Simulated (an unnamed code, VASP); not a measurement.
# SrO in VASP and in the unnamed code

```
Sr O
1.0
     0.00000    2.57989    2.57989
     2.68618    0.00000    2.57989
     2.68618    2.57989    0.00000
Sr O
1 1
Cartesian
  0.0000 0.0000 0.0000
  2.6862 2.5799 2.5799
```

Change from the starting cell: uniaxial_x strain +4.1%.

Alike in both runs: task single point; functional HSE06; k mesh 6 × 6 × 6; no spin polarisation.

|  | VASP | unnamed code |
| --- | --- | --- |
| version | VASP 6.6.1 | unnamed code |
| potentials or method | VASP PAW PBE potentials, release 64 (Sr_sv, O) | plane waves, PAW |
| plane-wave cutoff (eV) | 520 | 420 |
| occupations | gaussian, width 0.01 eV | fixed |
| valence electrons in the cell | 16 | 16 |

|  | VASP | unnamed code | unnamed code less VASP |
| --- | --- | --- | --- |
| gap on the k mesh at the Fermi level (eV) | 4.68 | 4.73 | +0.048 |
| pressure (GPa) | -3.0 | -3.4 | -0.45 |
| traceless stress, the component that is largest in VASP (GPa) | -2.50 | -2.35 | +0.150 |

The unnamed code's warnings: stress exchange threshold loose, stress scf threshold loose.
